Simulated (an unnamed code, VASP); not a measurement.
## Two plane-wave programs on WSe2

```xyz
3
Lattice="3.2980 0.0000 0.0000 -1.6490 2.8561 0.0000 0.0000 0.0000 21.5600" Properties=species:S:1:pos:R:3 pbc="T T T"
Se    1.6490    0.9520    7.5511
Se    1.6490    0.9520   10.8670
W     0.0000    1.9041    9.2094
```

Alike in both runs: task single point; functional PBEsol; dispersion D3(BJ); k mesh 12 × 12 × 1; occupations gaussian, width 0.04 eV; no spin polarisation.

```csv
,VASP,unnamed code
version,VASP 6.6.1,unnamed code
potentials or method,"VASP PAW PBE potentials, release 64 (Se, W_sv), cutoff 400 eV","scalar-relativistic, plane waves, PAW"
valence electrons in the cell,26,46
```

```tsv
	VASP	unnamed code	unnamed code less VASP
gap on the k mesh at the Fermi level (eV)	1.57	1.57	+0.004
least direct gap on the mesh (eV)	1.57	1.57	+0.004
rms of the force components (eV/Å)	0.036	0.008	-0.0282
```

VASP's potentials were made for PBE, not for PBEsol, and the unnamed code warns of the same on its side. VASP's potentials hold 26 valence electrons a cell and the unnamed code's 46, so a difference there can come from the potentials and not from the codes. The unnamed code's warnings: xc potential rough in thin density.

Spin-orbit coupling is off throughout.

Cost of the runs:

|  | VASP | unnamed code |
| --- | --- | --- |
| wall time | not given | 8 s |
| run on | 1 core | 2 threads |
| processor | Intel Xeon 6975P-C | Arm Neoverse V2 |
| launch command | `mpirun -np 1 vasp_std > vasp.out` | `dft run input.yaml --threads 2 --pin off --max-ram 5120MiB --backend cpu --events-out ev --progress --plain --runs-dir out` |

Each time is that of a single run on a host shared with other jobs, which can slow it. A time includes anything else that the run computed. The unnamed code was a development build.
